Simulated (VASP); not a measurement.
# W in VASP: a series of runs

W is run at these levels: LDA; tasks: relaxation of the atoms, single point.

Program: VASP 6.6.1. These are calculated values, not measurements. Logs are shortened: lines on timing, memory, paths and dates and some standing lists are left out, and cuts for length are marked.

### 1 The cell of the first run

The cell holds a slab with vacuum, 3 atoms: a = 2.809 Å, b = 2.809 Å, c = 17.973 Å, α = 90.00°, β = 90.00°, γ = 90.00°.

### 2 Relaxation of the atoms, LDA

Contents of INCAR:

```
  PREC = Accurate
  ENCUT = 520
  EDIFF = 1E-7
  ISMEAR = 0
  SIGMA = 0.1
  LREAL = F
  LASPH = T
  NELM = 100
  ALGO = Normal
  ISIF = 2
  LWAVE = F
  LCHARG = F
  LDIPOL = T
  IDIPOL = 3
  DIPOL = 0.5 0.5 0.500
  IBRION = 2
  NSW = 70
  EDIFFG = -0.03
```

Contents of KPOINTS:

```
regular mesh
0
Gamma
  10 10 1
```

Contents of POSCAR:

```
W
1.0
    2.8093052380      0.0000000000      0.0000000000
    0.0000000000      2.8093052380      0.0000000000
    0.0000000000      0.0000000000     17.9729575684
W
3
Selective dynamics
Direct
    0.5000000000      0.5000000000      0.3894740180  F F F
    0.0000000000      0.0000000000      0.5000000000  T T T
    0.5000000000      0.5000000000      0.6105259820  T T T
```

Potentials or basis: VASP PAW LDA potentials, release 64 (W_sv).

Run with:

```
$ cat potpaw_LDA.64/W_sv/POTCAR > POTCAR
$ mpirun -np 1 vasp_std > vasp.out
```

OUTCAR:

```text
PREC = Accurate
   ENCUT = 520
   EDIFF = 1E-7
   ISMEAR = 0
   LREAL = F
   LASPH = T
   NELM = 100
   ISIF = 2
   IBRION = 2
   NSW = 70
   EDIFFG = -0.03

 ion  position               nearest neighbor table
   1  0.500  0.500  0.389-   2 2.81   2 2.81   2 2.81   2 2.81
   2  0.000  0.000  0.500-   1 2.81   3 2.81   1 2.81   3 2.81   1 2.81   3 2.81   1 2.81   3 2.81

   3  0.500  0.500  0.611-   2 2.81   2 2.81   2 2.81   2 2.81

  LATTYP: Found a simple tetragonal cell.
 ALAT       =     2.8093052380
 C/A-ratio  =     6.3976521046

  Lattice vectors:

 A1 = (   2.8093052380,   0.0000000000,   0.0000000000)
 A2 = (   0.0000000000,   2.8093052380,   0.0000000000)
 A3 = (   0.0000000000,   0.0000000000,  17.9729575684)

Analysis of symmetry for initial positions (statically):
=====================================================================
 Subroutine PRICEL returns:
 Original cell was already a primitive cell.

 Routine SETGRP: Setting up the symmetry group for a
 simple tetragonal supercell.

 Subroutine GETGRP returns: Found 16 space group operations
 (whereof 16 operations were pure point group operations)
 out of a pool of 16 trial point group operations.

The static configuration has the point symmetry D_4h.

Analysis of symmetry for dynamics (positions and initial velocities):
=====================================================================
 Subroutine PRICEL returns:
 Original cell was already a primitive cell.

 Routine SETGRP: Setting up the symmetry group for a
 simple tetragonal supercell.

 Subroutine GETGRP returns: Found 16 space group operations
 (whereof 16 operations were pure point group operations)
 out of a pool of 16 trial point group operations.

The dynamic configuration has the point symmetry D_4h.

Analysis of constrained symmetry for selective dynamics:
=====================================================================
 Subroutine PRICEL returns:
 Original cell was already a primitive cell.

 Routine SETGRP: Setting up the symmetry group for a
 simple tetragonal supercell.

 Subroutine GETGRP returns: Found  8 space group operations
 (whereof  8 operations were pure point group operations)
 out of a pool of 16 trial point group operations.

The constrained configuration has the point symmetry C_4v.

 Subroutine INISYM returns: Found  8 space group operations
 (whereof  8 operations are pure point group operations),
 and found     1 'primitive' translations

----------------------------------------------------------------------------------------

                                     Primitive cell

  volume of cell :     141.8461

  direct lattice vectors                    reciprocal lattice vectors
     2.809305238  0.000000000  0.000000000     0.355959896  0.000000000  0.000000000
     0.000000000  2.809305238  0.000000000     0.000000000  0.355959896  0.000000000
     0.000000000  0.000000000 17.972957568     0.000000000  0.000000000  0.055639145

  length of vectors
     2.809305238  2.809305238 17.972957568     0.355959896  0.355959896  0.055639145

  position of ions in fractional coordinates (direct lattice)
     0.500000000  0.500000000  0.389474018
     0.000000000  0.000000000  0.500000000
     0.500000000  0.500000000  0.610525982

  ion indices of the primitive-cell ions
   primitive index   ion index
                 1           1
                 2           2
                 3           3

----------------------------------------------------------------------------------------

 KPOINTS: regular mesh

Automatic generation of k-mesh.
 Grid dimensions read from file:
 generate k-points for:   10   10    1

 Generating k-lattice:

  Cartesian coordinates                     Fractional coordinates (reciprocal lattice)
     0.035595990  0.000000000  0.000000000     0.100000000  0.000000000  0.000000000
     0.000000000  0.035595990  0.000000000     0.000000000  0.100000000  0.000000000
     0.000000000  0.000000000  0.055639145     0.000000000  0.000000000  1.000000000

  Length of vectors
     0.035595990  0.035595990  0.055639145

  Shift w.r.t. Gamma in fractional coordinates (k-lattice)
     0.000000000  0.000000000  0.000000000

 Subroutine IBZKPT returns following result:
 ===========================================

 Found     21 irreducible k-points:

 Following reciprocal coordinates:
            Coordinates               Weight
  0.000000  0.000000  0.000000      1.000000
  0.100000  0.000000  0.000000      4.000000
  0.200000  0.000000  0.000000      4.000000
  0.300000  0.000000  0.000000      4.000000
  0.400000  0.000000  0.000000      4.000000
  0.500000  0.000000  0.000000      2.000000
[... 13 lines left out ...]
  0.500000  0.400000  0.000000      4.000000
  0.500000  0.500000  0.000000      1.000000
   k-points           NKPTS =     21   k-points in BZ     NKDIM =     21   number of bands    NBANDS=     25
   number of dos      NEDOS =    301   number of ions     NIONS =      3
   total plane-waves  NPLWV =  80640
   dimension x,y,z NGX =    24 NGY =   24 NGZ =  140
   dimension x,y,z NGXF=    48 NGYF=   48 NGZF=  280
   ions per type =               3
   NGX,Y,Z   is equivalent  to a cutoff of  14.20, 14.20, 12.95 a.u.
   NGXF,Y,Z  is equivalent  to a cutoff of  28.40, 28.40, 25.90 a.u.
 SYSTEM =  unknown system
   PREC   = accura    normal or accurate (medium, high low for compatibility)
   ISTART =      0    job   : 0-new  1-cont  2-samecut
   ICHARG =      2    charge: 1-file 2-atom 10-const
   ISPIN  =      1    spin polarized calculation?
   LNONCOLLINEAR =      F non collinear calculations
   LSORBIT =      F    spin-orbit coupling
   LASPH  =      T    aspherical Exc in radial PAW
   ENCUT  =  520.0 eV  38.22 Ry    6.18 a.u.   5.22  5.22 33.42*2*pi/ulx,y,z
   NELM   =    100;   NELMIN=  2; NELMDL= -5     # of ELM steps
   EDIFF  = 0.1E-06   stopping-criterion for ELM
   LREAL  =      F    real-space projection
   EDIFFG = -.3E-01   stopping-criterion for IOM
   NSW    =     70    number of steps for IOM
   IBRION =      2    ionic relax: 0-MD 1-quasi-New 2-CG
   NFREE  =      1    steps in history (QN), initial steepest desc. (CG)
   ISIF   =      2    stress and relaxation
   ISYM   =      2    0-nonsym 1-usesym 2-fastsym
   POTIM  = 0.5000    time-step for ionic-motion
   TEBEG  =    0.0;   TEEND  =   0.0 temperature during run
   PSTRESS=    0.0 pullay stress
   NELECT =      42.0000    total number of electrons
   NUPDOWN=      -1.0000    fix difference up-down
   EMIN   =  10.00;   EMAX   =-10.00  energy-range for DOS
   EFERMI =   0.00;   METHOD = LEGACY
   ISMEAR =     0;   SIGMA  =   0.10  broadening in eV -4-tet -1-fermi 0-gaus
   EFERMI_NEDOS =   21; number of points for ismear=-14 and -15
   IALGO  =     38    algorithm
   IMIX   =      4    mixing-type and parameters
     AMIX     =   0.40;   BMIX     =  1.00
     AMIX_MAG =   1.60;   BMIX_MAG =  1.00
  volume/ion in A,a.u.               =      47.28       319.07
  Fermi-wavevector in a.u.,A,eV,Ry     =   1.091153  2.061979 16.199284  1.190614
  Thomas-Fermi vector in A             =   2.227392
   LORBIT       =      0    0 simple, 1 ext, 2 COOP (PROOUT), +10 PAW based schemes
   GGA     = CA    functional components
   LHFCALC =     F    Hartree Fock is set to
   AEXX    =    0.0000 exact exchange contribution
   IVDW    =     0    specifies the selected vdW correction
   LEPSILON=     F    determine dielectric tensor
   LRPA    =     F    only Hartree local field effects (RPA)
 conjugate gradient relaxation of ions
 non-spin polarized calculation
 Gauss-broadening in eV      SIGMA  =   0.10
  energy-cutoff  :      520.00
  volume of cell :      141.85
 maximum number of plane-waves:      3867
 NGX is ok and might be reduce to    24

--------------------------------------- Ionic step        1  -------------------------------------------

 number of electron      42.0000011 magnetization

 Free energy of the ion-electron system (eV)
  ---------------------------------------------------
  ext. energy  EPLUGINS =         0.00000000
  ---------------------------------------------------
  free energy    TOTEN  =       -37.22360535 eV

  energy without entropy =      -37.18782625  energy(sigma->0) =      -37.20571580

------------------------ aborting loop because EDIFF is reached ----------------------------------------

  FORCE on cell =-STRESS in cart. coord.  units (eV):
  Direction    XX          YY          ZZ          XY          YZ          ZX
  --------------------------------------------------------------------------------------
  -------------------------------------------------------------------------------------
  Total       -8.6786945     -8.6786945     -0.5789379      0.0000000      0.0000000     -0.0000000
  in kB      -98.0274209    -98.0274209     -6.5392084      0.0000000      0.0000000     -0.0000000
  external PRESSURE =     -67.5313501 kB  Pullay stress =       0.0000000 kB
[... 92 lines left out ...]
  FREE ENERGIE OF THE ION-ELECTRON SYSTEM (eV)
  ---------------------------------------------------
  free  energy   TOTEN  =       -37.2258867192 eV

  energy  without entropy=      -37.1907473991  energy(sigma->0) =      -37.20831706

 vacuum level on the upper side and lower side of the slab       (xc-potential included)        -0.042         0.024

[... ionic steps 4 to 8 ...]

--------------------------------------- Ionic step        9  -------------------------------------------

 number of electron      42.0000005 magnetization

------------------------ aborting loop because EDIFF is reached ----------------------------------------
[... 63 lines left out ...]
  FREE ENERGIE OF THE ION-ELECTRON SYSTEM (eV)
  ---------------------------------------------------
  free  energy   TOTEN  =       -37.2302456088 eV

  energy  without entropy=      -37.1993975950  energy(sigma->0) =      -37.21482160

 dipolmoment           0.000000      0.000000      0.000204 electrons x Angstroem

--------------------------------------- Ionic step       11  -------------------------------------------

 number of electron      42.0000006 magnetization

 dipolmoment           0.000000      0.000000     -0.000309 electrons x Angstroem

 Free energy of the ion-electron system (eV)
  ---------------------------------------------------
  ext. energy  EPLUGINS =         0.00000000
  ---------------------------------------------------
  free energy    TOTEN  =       -37.23035819 eV

  energy without entropy =      -37.19914596  energy(sigma->0) =      -37.21475208

 E-fermi :   0.5940     XC(G=0):  -5.8971

 val. band max:        0.5667865852   @ k =   0.5000   0.2000   0.0000
 cond. band min:       0.6001811981   @ k =   0.3000   0.1000   0.0000
 fundamental gap:      0.0333946129
 Fermi energy:         0.5940049341

 k-point     1 :       0.0000    0.0000    0.0000
  band No.  band energies     occupation
      1     -72.7339      2.00000
      2     -72.7044      2.00000
      3     -72.5269      2.00000
      4     -37.6880      2.00000
      5     -37.3020      2.00000
      6     -36.9349      2.00000
[... 577 lines left out ...]
     24       4.1451      0.00000
     25       5.3800      0.00000

------------------------ aborting loop because EDIFF is reached ----------------------------------------

 vacuum level on the upper side and lower side of the slab       (xc-potential included)        -0.159        -0.178

  FORCE on cell =-STRESS in cart. coord.  units (eV):
  Direction    XX          YY          ZZ          XY          YZ          ZX
  --------------------------------------------------------------------------------------
  -------------------------------------------------------------------------------------
  Total       -6.9027754     -6.9027754     -0.0314670      0.0000000      0.0000000      0.0000000
  in kB      -77.9680943    -77.9680943     -0.3554252      0.0000000      0.0000000      0.0000000
  external PRESSURE =     -52.0972046 kB  Pullay stress =       0.0000000 kB
[... 18 lines left out ...]
  FREE ENERGIE OF THE ION-ELECTRON SYSTEM (eV)
  ---------------------------------------------------
  free  energy   TOTEN  =       -37.2303581878 eV

  energy  without entropy=      -37.1991459632  energy(sigma->0) =      -37.21475208

 reached required accuracy - stopping structural energy minimisation

 vacuum level on the upper side and lower side of the slab         5.309         5.290
```

Wall time 17 min (1 thread of Intel Xeon (Emerald Rapids), shared host); peak memory 0.25 GiB.

Results:

| Quantity | Value |
| --- | --- |
| Free energy | -37.2304 eV |
| Energy gained by relaxing | 2.3 meV/atom |
| Ionic steps | 11 |
| Band gap on the k mesh | zero (bands 21 and 22 overlap by 2.52 eV) |

Step by step:
| step | energy change (eV) | largest force on free atoms (eV/Å) | pressure (GPa) |
| --- | --- | --- | --- |
| 1 | 0.0000 | 0.1378 | -6.75 |
| 2 | -0.0008 | 0.1116 | -6.64 |
| 3 | -0.0023 | 0.1410 | -6.29 |
| 4 | -0.0024 | 0.1874 | -6.13 |
| 5 | -0.0030 | 0.1764 | -6.06 |
| 6 | -0.0045 | 0.1436 | -5.83 |
| 7 | -0.0064 | 0.0788 | -5.38 |
| 8 | -0.0043 | 0.0877 | -4.43 |
| 9 | -0.0066 | 0.0485 | -5.16 |
| 10 | -0.0066 | 0.0451 | -5.13 |
| 11 | -0.0068 | 0.0130 | -5.21 |

Final structure:
```xyz
3
Lattice="2.8093 0.0000 0.0000 0.0000 2.8093 0.0000 0.0000 0.0000 17.9730" Properties=species:S:1:pos:R:3 pbc="T T T"
W     1.4047    1.4047    7.0000
W     0.0000    0.0000    8.9435
W     1.4047    1.4047   10.8846
```

Levels at points of the mesh, in eV from the Fermi level:
| k point | band 19 | band 20 | band 21 | band 22 | band 23 | band 24 |
| --- | --- | --- | --- | --- | --- | --- |
| (0.00, 0.00, 0.00) | -0.92 | -0.55 | -0.13 | -0.13 | 1.79 | 1.89 |
| (0.50, 0.00, 0.00) | -0.98 | -0.51 | -0.37 | -0.32 | 1.03 | 1.14 |
| (0.50, 0.50, 0.00) | -1.62 | 1.30 | 2.18 | 2.18 | 3.31 | 3.55 |

Caveat: spin-orbit coupling is left out, which moves the levels of the heavy elements.

### 3 Single point, LDA

This run uses another cell than the first one.

Contents of INCAR:

```
PREC = Accurate
ENCUT = 400
EDIFF = 1E-6
ISMEAR = 0
SIGMA = 0.1
LREAL = False
LASPH = True
NELM = 120
ALGO = Normal
ISIF = 2
LWAVE = False
LCHARG = False
LDIPOL = True
IDIPOL = 3
DIPOL = 0.5 0.5 0.306
GGA = CA
NBANDS = 28
GGA_COMPAT = False
NELMDL = -8
```

Contents of KPOINTS:

```
Automatic mesh
0
Gamma
  9 9 1
```

Contents of POSCAR:

```
W
1.0
    2.8093052381      0.0000000000      0.0000000000
    0.0000000000      2.8093052381      0.0000000000
    0.0000000000      0.0000000000     19.3572602846
W
3
Direct
    0.5000000000      0.5000000000      0.2066408129
    0.0000000000      0.0000000000      0.3062710168
    0.5000000000      0.5000000000      0.4059076630
```

Potentials or basis: VASP PAW LDA potentials, release 64 (W_sv).

Run with:

```
$ cat potpaw_LDA.64/W_sv/POTCAR > POTCAR
$ mpirun -np 1 vasp_std > vasp.out
```

It took 60 s on 1 thread of Intel Xeon 8481C, shared host; peak memory 0.18 GiB.

It converged, with:

```
Free energy            : -37.2279 eV
Largest force          : 0.139 eV/Å
Band gap on the k mesh : zero (bands 21 and 22 overlap by 2.45 eV)
```

Forces in eV/Å, atoms in the order of the input:
```
W    0.000  0.000 -0.139
W    0.000  0.000  0.000
W    0.000  0.000  0.139
```

Levels at points of the mesh, in eV from the Fermi level:
```tsv
k point	band 19	band 20	band 21	band 22	band 23	band 24
(0.00, 0.00, 0.00)	-0.85	-0.46	-0.10	-0.10	1.93	1.93
```

Caveat: spin-orbit coupling is left out, which moves the levels of the heavy elements.

The gap in the log of VASP goes by the Fermi energy; the results here count the filled bands.